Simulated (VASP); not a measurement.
# MgW (Pm-3m) in VASP: relaxation of cell and atoms with PBE

Aim: the relaxation of cell and atoms of MgW with PBE.

Program: VASP 6.6.1. These are calculated values, not measurements. Logs are shortened: lines on timing, memory, paths and dates and some standing lists are left out, and cuts for length are marked.

## 1. The cell of the first run

Symmetry: Pm-3m, No. 221, cubic system. Conventional cell: a = 3.301 Å, b = 3.301 Å, c = 3.301 Å, α = 90.00°, β = 90.00°, γ = 90.00°. Mg (site symmetry m-3m) has 8 W at 2.86 Å and 6 Mg at 3.30 Å within 3.8 Å. W (site symmetry m-3m) has 8 Mg at 2.86 Å and 6 W at 3.30 Å within 3.8 Å.

The cell was generated, and may not be a known phase.

## 2. Relaxation of cell and atoms, PBE

Contents of INCAR:

```
SYSTEM = MgW
  PREC = Accurate
  ENCUT = 600
  EDIFF = 1E-7
  ISMEAR = 0
  SIGMA = 0.2
  LREAL = .False.
  LASPH = .True.
  NELM = 120
  ALGO = Normal
  ISIF = 3
  LWAVE = .False.
  LCHARG = .False.
  GGA = PE
  IBRION = 2
  NSW = 36
  EDIFFG = -0.08
  GGA_COMPAT = .False.
  NELMIN = 4
```

Contents of KPOINTS:

```
Automatic mesh
0
Gamma
  6 6 6
  0 0 0
```

Contents of POSCAR:

```
MgW
1.0
    3.3008665700      0.0000000000      0.0000000000
    0.0000000000      3.3008665700      0.0000000000
    0.0000000000      0.0000000000      3.3008665700
Mg W
1 1
Direct
    0.5000000000      0.5000000000      0.5000000000
    0.0000000000      0.0000000000      0.0000000000
```

Potentials or basis: VASP PAW PBE potentials, release 64 (Mg, W_sv).

Run with:

```sh
cat potpaw_PBE.64/Mg/POTCAR potpaw_PBE.64/W_sv/POTCAR > POTCAR
mpirun -np 1 vasp_std > vasp.out
```

OUTCAR:

```text
SYSTEM = MgW
   PREC = Accurate
   ENCUT = 600
   EDIFF = 1E-7
   ISMEAR = 0
   LREAL = .False.
   LASPH = .True.
   NELM = 120
   ISIF = 3
   GGA = PE
   IBRION = 2
   NSW = 36
   EDIFFG = -0.08
   NELMIN = 4

 ion  position               nearest neighbor table
   1  0.500  0.500  0.500-   2 2.86   2 2.86   2 2.86   2 2.86   2 2.86   2 2.86   2 2.86   2 2.86

   2  0.000  0.000  0.000-   1 2.86   1 2.86   1 2.86   1 2.86   1 2.86   1 2.86   1 2.86   1 2.86

  LATTYP: Found a simple cubic cell.
 ALAT       =     3.3008665700

  Lattice vectors:

 A1 = (   3.3008665700,   0.0000000000,   0.0000000000)
 A2 = (   0.0000000000,   3.3008665700,   0.0000000000)
 A3 = (   0.0000000000,   0.0000000000,   3.3008665700)

Analysis of symmetry for initial positions (statically):
=====================================================================
 Subroutine PRICEL returns:
 Original cell was already a primitive cell.

 Routine SETGRP: Setting up the symmetry group for a
 simple cubic supercell.

 Subroutine GETGRP returns: Found 48 space group operations
 (whereof 48 operations were pure point group operations)
 out of a pool of 48 trial point group operations.

The static configuration has the point symmetry O_h .

Analysis of symmetry for dynamics (positions and initial velocities):
=====================================================================
 Subroutine PRICEL returns:
 Original cell was already a primitive cell.

 Routine SETGRP: Setting up the symmetry group for a
 simple cubic supercell.

 Subroutine GETGRP returns: Found 48 space group operations
 (whereof 48 operations were pure point group operations)
 out of a pool of 48 trial point group operations.

The dynamic configuration has the point symmetry O_h .

 Subroutine INISYM returns: Found 48 space group operations
 (whereof 48 operations are pure point group operations),
 and found     1 'primitive' translations

----------------------------------------------------------------------------------------

                                     Primitive cell

  volume of cell :      35.9653

  direct lattice vectors                    reciprocal lattice vectors
     3.300866570  0.000000000  0.000000000     0.302950749  0.000000000  0.000000000
     0.000000000  3.300866570  0.000000000     0.000000000  0.302950749  0.000000000
     0.000000000  0.000000000  3.300866570     0.000000000  0.000000000  0.302950749

  length of vectors
     3.300866570  3.300866570  3.300866570     0.302950749  0.302950749  0.302950749

  position of ions in fractional coordinates (direct lattice)
     0.500000000  0.500000000  0.500000000
     0.000000000  0.000000000  0.000000000

  ion indices of the primitive-cell ions
   primitive index   ion index
                 1           1
                 2           2

----------------------------------------------------------------------------------------

 KPOINTS: Automatic mesh

Automatic generation of k-mesh.
 Grid dimensions read from file:
 generate k-points for:    6    6    6

 Generating k-lattice:

  Cartesian coordinates                     Fractional coordinates (reciprocal lattice)
     0.050491792  0.000000000  0.000000000     0.166666667  0.000000000  0.000000000
     0.000000000  0.050491792  0.000000000     0.000000000  0.166666667  0.000000000
     0.000000000  0.000000000  0.050491792     0.000000000  0.000000000  0.166666667

  Length of vectors
     0.050491792  0.050491792  0.050491792

  Shift w.r.t. Gamma in fractional coordinates (k-lattice)
     0.000000000  0.000000000  0.000000000

 Subroutine IBZKPT returns following result:
 ===========================================

 Found     20 irreducible k-points:

 Following reciprocal coordinates:
            Coordinates               Weight
  0.000000  0.000000  0.000000      1.000000
  0.166667  0.000000  0.000000      6.000000
  0.333333  0.000000  0.000000      6.000000
  0.500000  0.000000  0.000000      3.000000
  0.166667  0.166667  0.000000     12.000000
  0.333333  0.166667  0.000000     24.000000
[... 12 lines left out ...]
  0.500000  0.500000  0.333333      6.000000
  0.500000  0.500000  0.500000      1.000000
   k-points           NKPTS =     20   k-points in BZ     NKDIM =     20   number of bands    NBANDS=     12
   number of dos      NEDOS =    301   number of ions     NIONS =      2
   total plane-waves  NPLWV =  21952
   dimension x,y,z NGX =    28 NGY =   28 NGZ =   28
   dimension x,y,z NGXF=    56 NGYF=   56 NGZF=   56
   ions per type =               1   1
   NGX,Y,Z   is equivalent  to a cutoff of  14.10, 14.10, 14.10 a.u.
   NGXF,Y,Z  is equivalent  to a cutoff of  28.20, 28.20, 28.20 a.u.
 SYSTEM =  MgW
   PREC   = accura    normal or accurate (medium, high low for compatibility)
   ISTART =      0    job   : 0-new  1-cont  2-samecut
   ICHARG =      2    charge: 1-file 2-atom 10-const
   ISPIN  =      1    spin polarized calculation?
   LNONCOLLINEAR =      F non collinear calculations
   LSORBIT =      F    spin-orbit coupling
   LASPH  =      T    aspherical Exc in radial PAW
   ENCUT  =  600.0 eV  44.10 Ry    6.64 a.u.   6.59  6.59  6.59*2*pi/ulx,y,z
   NELM   =    120;   NELMIN=  4; NELMDL= -5     # of ELM steps
   EDIFF  = 0.1E-06   stopping-criterion for ELM
   LREAL  =      F    real-space projection
   EDIFFG = -.8E-01   stopping-criterion for IOM
   NSW    =     36    number of steps for IOM
   IBRION =      2    ionic relax: 0-MD 1-quasi-New 2-CG
   NFREE  =      1    steps in history (QN), initial steepest desc. (CG)
   ISIF   =      3    stress and relaxation
   ISYM   =      2    0-nonsym 1-usesym 2-fastsym
   POTIM  = 0.5000    time-step for ionic-motion
   TEBEG  =    0.0;   TEEND  =   0.0 temperature during run
   PSTRESS=    0.0 pullay stress
   NELECT =      16.0000    total number of electrons
   NUPDOWN=      -1.0000    fix difference up-down
   EMIN   =  10.00;   EMAX   =-10.00  energy-range for DOS
   EFERMI =   0.00;   METHOD = LEGACY
   ISMEAR =     0;   SIGMA  =   0.20  broadening in eV -4-tet -1-fermi 0-gaus
   EFERMI_NEDOS =   21; number of points for ismear=-14 and -15
   IALGO  =     38    algorithm
   IMIX   =      4    mixing-type and parameters
     AMIX     =   0.40;   BMIX     =  1.00
     AMIX_MAG =   1.60;   BMIX_MAG =  1.00
  volume/ion in A,a.u.               =      17.98       121.35
  Fermi-wavevector in a.u.,A,eV,Ry     =   1.249741  2.361669 21.250311  1.561854
  Thomas-Fermi vector in A             =   2.383768
   LORBIT       =      0    0 simple, 1 ext, 2 COOP (PROOUT), +10 PAW based schemes
   GGA     = PE    functional components
   LHFCALC =     F    Hartree Fock is set to
   AEXX    =    0.0000 exact exchange contribution
   IVDW    =     0    specifies the selected vdW correction
   LEPSILON=     F    determine dielectric tensor
   LRPA    =     F    only Hartree local field effects (RPA)
 conjugate gradient relaxation of ions
 non-spin polarized calculation
 Gauss-broadening in eV      SIGMA  =   0.20
  energy-cutoff  :      600.00
  volume of cell :       35.97
 maximum number of plane-waves:      1222
 NGX is ok and might be reduce to    28
   NGX = 13   NGY = 13   NGZ = 13

--------------------------------------- Ionic step        1  -------------------------------------------

 number of electron      16.0000002 magnetization

 Free energy of the ion-electron system (eV)
  ---------------------------------------------------
  ext. energy  EPLUGINS =         0.00000000
  ---------------------------------------------------
  free energy    TOTEN  =       -12.18233104 eV

  energy without entropy =      -12.11624365  energy(sigma->0) =      -12.14928735

------------------------ aborting loop because EDIFF is reached ----------------------------------------

  FORCE on cell =-STRESS in cart. coord.  units (eV):
  Direction    XX          YY          ZZ          XY          YZ          ZX
  --------------------------------------------------------------------------------------
  -------------------------------------------------------------------------------------
  Total       -1.3819503     -1.3819503     -1.3819503      0.0000000      0.0000000     -0.0000000
  in kB      -61.5629040    -61.5629040    -61.5629040      0.0000000      0.0000000     -0.0000000
  external PRESSURE =     -61.5629040 kB  Pullay stress =       0.0000000 kB

 VOLUME and BASIS-vectors are now :
 -----------------------------------------------------------------------------
  energy-cutoff  :      600.00
  volume of cell :       35.97
      direct lattice vectors                 reciprocal lattice vectors
     3.300866570  0.000000000  0.000000000     0.302950749  0.000000000  0.000000000
     0.000000000  3.300866570  0.000000000     0.000000000  0.302950749  0.000000000
     0.000000000  0.000000000  3.300866570     0.000000000  0.000000000  0.302950749

 POSITION                                       TOTAL-FORCE (eV/Angst)
 -----------------------------------------------------------------------------------
      1.65043      1.65043      1.65043         0.000000      0.000000      0.000000
      0.00000      0.00000      0.00000         0.000000      0.000000      0.000000
 -----------------------------------------------------------------------------------
    total drift:                               -0.000000     -0.000000     -0.000000

  FREE ENERGIE OF THE ION-ELECTRON SYSTEM (eV)
  ---------------------------------------------------
  free  energy   TOTEN  =       -12.1823310435 eV
[... 17 lines left out ...]
 VOLUME and BASIS-vectors are now :
 -----------------------------------------------------------------------------
  energy-cutoff  :      600.00
  volume of cell :       32.49
      direct lattice vectors                 reciprocal lattice vectors
     3.190833916  0.000000000 -0.000000000     0.313397697 -0.000000000  0.000000000
     0.000000000  3.190833916  0.000000000    -0.000000000  0.313397697 -0.000000000
    -0.000000000  0.000000000  3.190833916     0.000000000 -0.000000000  0.313397697

 POSITION                                       TOTAL-FORCE (eV/Angst)
 -----------------------------------------------------------------------------------
      1.59542      1.59542      1.59542        -0.000000      0.000000      0.000000
      0.00000      0.00000      0.00000         0.000000     -0.000000      0.000000
 -----------------------------------------------------------------------------------
    total drift:                               -0.000000     -0.000000     -0.000000

  FREE ENERGIE OF THE ION-ELECTRON SYSTEM (eV)
  ---------------------------------------------------
  free  energy   TOTEN  =       -12.1864201230 eV

  energy  without entropy=      -12.1248529776  energy(sigma->0) =      -12.15563655

--------------------------------------- Ionic step        3  -------------------------------------------

 number of electron      16.0000001 magnetization

 Free energy of the ion-electron system (eV)
  ---------------------------------------------------
  ext. energy  EPLUGINS =         0.00000000
  ---------------------------------------------------
  free energy    TOTEN  =       -12.21988496 eV

  energy without entropy =      -12.15631023  energy(sigma->0) =      -12.18809759

 E-fermi :   6.7172     XC(G=0): -11.4148

 val. band max:        6.6922632167   @ k =   0.5000   0.3333   0.0000
 cond. band min:       6.7503088745   @ k =   0.3333   0.1667   0.1667
 fundamental gap:      0.0580456578
 Fermi energy:         6.7172340863

 k-point     1 :       0.0000    0.0000    0.0000
  band No.  band energies     occupation
      1     -67.3044      2.00000
      2     -31.3958      2.00000
      3     -31.3958      2.00000
      4     -31.3958      2.00000
      5      -1.4241      2.00000
      6       4.1222      2.00000
      7       4.1222      2.00000
      8       8.2848      0.00000
      9       8.2848      0.00000
     10       8.2848      0.00000
     11      13.3800      0.00000
     12      13.3800      0.00000

 k-point     2 :       0.1667    0.0000    0.0000
  band No.  band energies     occupation
      1     -67.3029      2.00000
      2     -31.4385      2.00000
      3     -31.3924      2.00000
      4     -31.3924      2.00000
      5      -0.9384      2.00000
      6       4.2876      2.00000
      7       4.3019      2.00000
      8       7.6867      0.00000
      9       7.6867      0.00000
     10       8.3495      0.00000
     11      11.7372      0.00000
     12      14.2678      0.00000
[... 281 lines left out ...]
 VOLUME and BASIS-vectors are now :
 -----------------------------------------------------------------------------
  energy-cutoff  :      600.00
  volume of cell :       34.11
      direct lattice vectors                 reciprocal lattice vectors
     3.243190591  0.000000000 -0.000000000     0.308338339 -0.000000000  0.000000000
     0.000000000  3.243190591  0.000000000    -0.000000000  0.308338339 -0.000000000
    -0.000000000  0.000000000  3.243190591     0.000000000 -0.000000000  0.308338339

 POSITION                                       TOTAL-FORCE (eV/Angst)
 -----------------------------------------------------------------------------------
      1.62160      1.62160      1.62160        -0.000000      0.000000      0.000000
      0.00000      0.00000      0.00000         0.000000     -0.000000      0.000000
 -----------------------------------------------------------------------------------
    total drift:                               -0.000000     -0.000000     -0.000000

  FREE ENERGIE OF THE ION-ELECTRON SYSTEM (eV)
  ---------------------------------------------------
  free  energy   TOTEN  =       -12.2198849572 eV

  energy  without entropy=      -12.1563102271  energy(sigma->0) =      -12.18809759

 reached required accuracy - stopping structural energy minimisation
```

It took 26 s on 1 thread of Intel Xeon 8481C, shared host; peak memory 0.17 GiB.

What came out:

```
Free energy                           : -12.2199 eV
Relaxed volume                        : 17.06 Å³/atom
Relaxed cell                          : a = 3.243 Å, b = 3.243 Å, c = 3.243 Å, α = 90.00°, β = 90.00°, γ = 90.00°
Space group after relaxing (to 0.1 Å) : Pm-3m (No. 221)
Energy gained by relaxing             : 18.8 meV/atom
Ionic steps                           : 3
Pressure after relaxing               : 0.0 GPa
Band gap on the k mesh                : zero (bands 8 and 9 overlap by 3.49 eV)
```

Step by step:
| step | energy change (eV) | largest force (eV/Å) | pressure (GPa) | volume (Å³) |
| --- | --- | --- | --- | --- |
| 1 | 0.0000 | 0.0000 | -6.16 | 35.97 |
| 2 | -0.0041 | 0.0000 | 6.94 | 32.49 |
| 3 | -0.0376 | 0.0000 | -0.04 | 34.11 |

Final structure:
```cif
data_structure
_symmetry_space_group_name_H-M 'P 1'
_symmetry_Int_Tables_number 1
_cell_length_a 3.2432
_cell_length_b 3.2432
_cell_length_c 3.2432
_cell_angle_alpha 90.000
_cell_angle_beta 90.000
_cell_angle_gamma 90.000
_cell_volume 34.11
loop_
_atom_site_label
_atom_site_type_symbol
_atom_site_fract_x
_atom_site_fract_y
_atom_site_fract_z
_atom_site_occupancy
Mg1 Mg 0.50000 0.50000 0.50000 1
W1 W 0.00000 0.00000 0.00000 1
```

Levels at points of the mesh, in eV from the Fermi level:
```tsv
k point	band 5	band 6	band 7	band 8	band 9	band 10	band 11	band 12
(0.00, 0.00, 0.00)	-8.14	-2.60	-2.60	1.57	1.57	1.57	6.66	6.66
(0.50, 0.00, 0.00)	-5.26	-3.31	-1.85	-0.26	-0.26	1.84	3.39	7.37
(0.50, 0.50, 0.00)	-4.07	-2.77	-0.21	-0.21	0.06	0.06	3.10	4.54
(0.50, 0.50, 0.50)	-3.07	-3.07	-3.07	3.22	3.22	3.58	3.58	3.58
```

Caveat: spin-orbit coupling is left out, which moves the levels of the heavy elements.

The gap in the log of VASP goes by the Fermi energy; the results here count the filled bands.